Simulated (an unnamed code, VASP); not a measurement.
**SiC in VASP and in the unnamed code**

POSCAR

```
SiC
1.0
    4.3562899640      0.0000000000      0.0000000000
    0.0000000000     -4.3562899640      0.0000000000
    0.0000000000      0.0000000000     -4.3562899640
Si C
4 4
Direct
    0.0000000000      0.0000000000      0.0000000000
    0.5000000000      0.5000000000      0.0000000000
    0.5000000000      0.0000000000      0.5000000000
    0.0000000000      0.5000000000      0.5000000000
    0.7500000000      0.7500000000      0.7316357495
    0.2500000000      0.2500000000      0.7500000000
    0.2500000000      0.7500000000      0.2500000000
    0.7500000000      0.2500000000      0.2500000000
```

The input INCAR.step1:

```
  PREC = Accurate
  ENCUT = 520
  ISMEAR = 0
  SIGMA = 0.05
  LREAL = False
  LASPH = True
  NELM = 60
  NBANDS = 26
  GGA = PE
  ALGO = Normal
  EDIFF = 1E-4
  LWAVE = True
  LCHARG = False
```

File INCAR.step2:

```
  PREC = Accurate
  ENCUT = 520
  EDIFF = 1E-6
  ISMEAR = 0
  SIGMA = 0.05
  LREAL = False
  LASPH = True
  NELM = 60
  ALGO = Normal
  ISIF = 2
  LWAVE = False
  LCHARG = False
  METAGGA = R2SCAN
  LMIXTAU = True
  NBANDS = 26
  ISTART = 1
```

KPOINTS

```
Automatic mesh
0
Gamma
  6 6 6
```

Input for the unnamed code:

```yaml
crystal:
  lattice:
    - [4.356289964, 0.0, 0.0]
    - [0.0, -4.356289964, 0.0]
    - [0.0, 0.0, -4.356289964]
  atoms:
    - { symbol: Si, position: [0.0, 0.0, 0.0] }
    - { symbol: Si, position: [0.5, 0.5, 0.0] }
    - { symbol: Si, position: [0.5, 0.0, 0.5] }
    - { symbol: Si, position: [0.0, 0.5, 0.5] }
    - { symbol: C, position: [0.75, 0.75, 0.7316357495] }
    - { symbol: C, position: [0.25, 0.25, 0.75] }
    - { symbol: C, position: [0.25, 0.75, 0.25] }
    - { symbol: C, position: [0.75, 0.25, 0.25] }
basis:
  ecutwfc: 500
kpoints:
  mp_grid: { grid: [6, 6, 6] }
hamiltonian:
  xc: r2scan
scf:
  occupations: { method: gaussian, width: 0.05 }
output:
  forces: true
  stress: true
  eigenvalues: true
```

Alike in both runs: task single point; functional r2SCAN; k mesh 6 × 6 × 6; occupations gaussian, width 0.05 eV; no spin polarisation.

|  | VASP | unnamed code |
| --- | --- | --- |
| version | VASP 6.6.1 | unnamed code |
| potentials or method | VASP PAW PBE potentials, release 64 (Si, C) | scalar-relativistic, plane waves, PAW |
| plane-wave cutoff (eV) | 520 | 500 |
| valence electrons in the cell | 32 | 32 |

|  | VASP | unnamed code | unnamed code less VASP |
| --- | --- | --- | --- |
| gap on the k mesh at the Fermi level (eV) | 1.62 | 1.61 | -0.011 |
| least direct gap on the mesh (eV) | 1.62 | 1.61 | -0.011 |
| pressure (GPa) | 0.1 | 0.3 | +0.19 |
| traceless stress, the component that is largest in VASP (GPa) | 1.19 | 1.20 | +0.011 |
| rms of the force components (eV/Å) | 0.445 | 0.446 | +0.0006 |

VASP's potentials were made for PBE, not for r2SCAN. Atom by atom the forces differ by 0.001 eV/Å (rms over components).

Run times:

- unnamed code: 25 s of wall time on 1 thread of an Intel Xeon Platinum 8259CL (Skylake/Cascade Lake), started by `dft run input.yaml --threads 1 --pin off --max-ram 2560MiB --backend cpu --events-out ev --progress --plain --runs-dir out`.

Each time is that of a single run on a shared host, so it is rough. A time includes anything else that the run computed. The unnamed code was a development build. These times show the scale of the cost.
